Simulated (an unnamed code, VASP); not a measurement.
# One calculation of SnSe2, two programs

Contents of INCAR:

```
SYSTEM = SnSe2
PREC = Accurate
ENCUT = 520
EDIFF = 1E-6
ISMEAR = 0
SIGMA = 0.05
LREAL = .FALSE.
LASPH = .TRUE.
NELM = 80
ALGO = Normal
ISIF = 2
LWAVE = .FALSE.
LCHARG = .FALSE.
NBANDS = 20
```

File KPOINTS:

```
Automatic mesh
0
G
  9 9 6
  0 0 0
```

POSCAR

```
SnSe2
1.0
    3.8109987816      0.0000000000      0.0000000000
   -1.9054993908      2.9291243108      0.0000000000
    0.0000000000      0.0000000000      6.1370000000
Sn Se
1 2
Direct
    0.0000000000      0.0000000000      0.0000000000
    0.3333333333      0.6666666667      0.2500000000
    0.6666666667      0.3333333333      0.7500000000
```

Input for the unnamed code:

```yaml
crystal:
  lattice:
    - [3.8109987816, 0.0, 0.0]
    - [-1.9054993908, 2.9291243108, 0.0]
    - [0.0, 0.0, 6.137]
  atoms:
    - { symbol: Sn, position: [0.0, 0.0, 0.0] }
    - { symbol: Se, position: [0.3333333333, 0.6666666667, 0.25] }
    - { symbol: Se, position: [0.6666666667, 0.3333333333, 0.75] }
basis:
  ecutwfc: 420
kpoints:
  mp_grid: { grid: [9, 9, 6] }
hamiltonian:
  xc: lda
scf:
  occupations: { method: gaussian, width: 0.05 }
output:
  forces: true
  stress: true
  eigenvalues: true
```

Change from the starting cell: strain -0.1125 x Voigt [0, 1, 0, 0, 0, 0], atoms carried along.

Alike in both runs: task single point; functional LDA; k mesh 9 × 9 × 6; occupations gaussian, width 0.05 eV; no spin polarisation.

|  | VASP | unnamed code |
| --- | --- | --- |
| version | VASP 6.6.1 | unnamed code |
| potentials or method | VASP PAW LDA potentials, release 64 (Sn_d, Se) | scalar-relativistic, plane waves, PAW |
| plane-wave cutoff (eV) | 520 | 420 |
| valence electrons in the cell | 26 | 46 |

```csv
,VASP,unnamed code,unnamed code less VASP
gap on the k mesh at the Fermi level (eV),none,none,-
pressure (GPa),13.1,12.8,-0.38
"traceless stress, the component that is largest in VASP (GPa)",7.32,7.30,-0.028
rms of the force components (eV/Å),0.745,0.723,-0.0219
```

LDA's correlation is that of Perdew and Zunger in VASP and of Perdew and Wang (1992) in the unnamed code. Atom by atom the forces differ by 0.022 eV/Å (rms over components). A gap of «none» marks a metal or a gap that the smearing closes. VASP's potentials hold 26 valence electrons a cell and the unnamed code's 46, so a difference there can come from the potentials and not from the codes.
